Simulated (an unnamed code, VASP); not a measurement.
TiO2 in VASP and in the unnamed code

```
CELL_PARAMETERS angstrom
4.84917 0.00000 0.00000
0.00000 4.84917 0.00000
0.00000 0.00000 3.14139
ATOMIC_POSITIONS crystal
Ti 0.50000 0.50000 0.00000
Ti 0.00000 0.00000 0.50000
O 0.68787 0.68787 0.50000
O 0.81213 0.18787 0.00000
O 0.18787 0.81213 0.00000
O 0.31213 0.31213 0.50000
```

Change from the starting cell: equal strain along all axes, cell held, atoms relaxed: +4.5 %.

Alike in both runs: functional PBE; k mesh 6 × 6 × 10; occupations gaussian, width 0.02 eV; no spin polarisation; Hubbard terms Ti d U = 4.0 eV.

The unnamed code relaxed the structure, and its values are those at the end. VASP's run is a single point on that final structure, the one shown.

|  | VASP | unnamed code |
| --- | --- | --- |
| version | VASP 6.6.1 | unnamed code |
| potentials or method | VASP PAW PBE potentials, release 64 (Ti_sv, O) | scalar-relativistic, plane waves, PAW |
| plane-wave cutoff (eV) | 520 | 420 |
| valence electrons in the cell | 48 | 48 |

```tsv
	VASP	unnamed code	unnamed code less VASP
gap on the k mesh at the Fermi level (eV)	2.12	2.10	-0.019
least direct gap on the mesh (eV)	2.15	2.14	-0.017
pressure (GPa)	-18.0	-20.4	-2.38
rms of the force components (eV/Å)	0.087	0.003	-0.0841
```

The programs project onto different local orbitals, so the same U acts differently, and such runs can settle in different states. The unnamed code's warnings: stress scf threshold loose.

How long it took:

- unnamed code: 32 s of wall time on 1 thread of an Arm Neoverse V2, started by `dft run input.yaml --threads 1 --pin off --max-ram 2560MiB --backend cpu --events-out ev --progress --plain --runs-dir out`.

Each run was timed once on a host shared with other jobs, which can slow it. The unnamed code's time covers its whole relaxation, of 4 steps. The unnamed code was a development build. These times show the scale of the cost.
